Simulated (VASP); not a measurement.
**HoO3: single point with PBE**

HoO3:

```xyz
4
Lattice="2.7235 0.0000 0.0000 -1.3618 2.3586 0.0000 0.0000 0.0000 8.2061" Properties=species:S:1:pos:R:3 pbc="T T T"
Ho    0.0000    0.0000    4.1030
O     0.0000    0.0000    0.0000
O     1.3618    0.7862    6.0143
O     1.3618    0.7862    2.1918
```

The cell was built from a structure type or drawn by symmetry, and may not be a known phase.

```json
{
  "Program": "VASP 6.6.1",
  "Task": "single point",
  "Functional": "PBE",
  "Potentials or basis": "VASP PAW PBE potentials, release 64 (Ho_3, O), 4f in core",
  "Cutoff": "600 eV",
  "k mesh": "6 × 6 × 2",
  "Occupations": "gaussian, width 0.1 eV",
  "Spin": "no spin polarisation",
  "Dipole correction": "no",
  "Mended": "yes",
  "Further INCAR settings": "ALGO = Normal; EDIFF = 1e-06; NBANDS = 22"
}
```

| Quantity | Value |
| --- | --- |
| Pressure | 1.9 GPa |
| Largest force | 3.513 eV/Å |
| Band gap on the k mesh | zero (an odd number of electrons rules out a gap without spin polarisation) |

Forces in eV/Å, atoms in the order of the input:
```
Ho   0.000  0.000  0.000
O    0.000  0.000  0.000
O    0.000  0.000 -3.513
O    0.000  0.000  3.513
```

Stress tensor (GPa, compression positive):
```
 26.23   0.00   0.00
  0.00  26.23   0.00
  0.00   0.00 -46.69
```

Levels at points of the mesh, in eV from the Fermi level:
```tsv
k point	band 11	band 12	band 13	band 14	band 15	band 16	band 17	band 18
(0.00, 0.00, 0.00)	0.16	0.19	0.39	0.39	0.72	0.72	3.51	3.51
(0.50, 0.00, 0.00)	-1.96	-0.55	-0.28	-0.21	0.14	0.32	4.20	8.08
(0.00, 0.00, 0.50)	0.18	0.35	0.35	0.40	0.74	0.74	3.51	3.51
(0.50, 0.00, 0.50)	-1.22	-0.62	-0.33	-0.12	0.12	0.24	4.14	8.08
```

Wall time 33 s on 1 thread of Intel(R) Xeon(R) 6975P-C (Granite Rapids) (shared host), peak memory 0.2 GiB.

Caveat: the k points lie up to 0.44 Å⁻¹ apart, too coarse for converged energies and pressures of a metal; spin-orbit coupling is left out, which moves the levels of the heavy elements; the 4f electrons are frozen in the core, so they carry no moment and show no levels; an odd number of electrons without spin polarisation forces a metal; a magnetic or distorted state may lie lower; the run has no spin polarisation. Spin polarisation is off, so any magnetic state and its effect on volume and gap are missing.
